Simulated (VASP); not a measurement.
A run of VASP 6.6.1 is set up as follows.

File INCAR:

```
PREC     = Accurate       # precision mode
ENCUT    = 520            # plane-wave cutoff, eV
EDIFF    = 1E-6           # SCF threshold, eV
ISMEAR   = 0              # smearing method
SIGMA    = 0.15           # smearing width, eV
LREAL    = F              # projectors in reciprocal space
LASPH    = T              # aspherical terms in the spheres
NELM     = 150            # most SCF steps
ALGO     = Normal         # electronic algorithm
ISIF     = 2              # what is computed and relaxed
LWAVE    = F              # write WAVECAR
LCHARG   = T              # write CHGCAR
ISPIN    = 2              # spin polarisation
MAGMOM   = -0.01 0.16     # initial moments
LORBIT   = 11             # projections on sites
LMAXMIX  = 4              # l up to which the mixer works
GGA      = PE             # functional
LELF     = T              # ELF
LVHAR    = T            
NBANDS   = 17             # bands
```

KPOINTS

```
Automatic mesh
0
Gamma
  18 18 18
```

POSCAR

```
AlCo
1.0
    2.9601878770     -0.5920375754     -0.5920375754
   -0.5920375754      2.9601878770     -0.5920375754
   -0.5920375754     -0.5920375754      2.9601878770
Al Co
1 1
Direct
    0.0000000000      0.0000000000      0.0000000000
    0.5000000000      0.5000000000      0.5000000000
```

Potentials or basis: VASP PAW PBE potentials, release 64 (Al, Co).

Command:

```bash
$ cat potpaw_PBE.64/Al/POTCAR potpaw_PBE.64/Co/POTCAR > POTCAR
$ mpirun -np 1 vasp_std > vasp.out
```

Task: Estimate the pressure.

Result: 135.9 GPa.

Task: Predict the net moment.

Result: 0.00 μB per cell.

Stress tensor (GPa, compression positive):
```
135.86 168.90 168.90
168.90 135.86 168.90
168.90 168.90 135.86
```

Caveat: atoms lie so close that the PAW spheres overlap strongly, which falsifies energies and pressures; the cell stands under pressure.

The PBE single point behind this (2 atoms in its input) took 1.9 min of wall time on one MPI rank of Intel Xeon 6975P-C (Granite Rapids). The host was shared with other jobs.
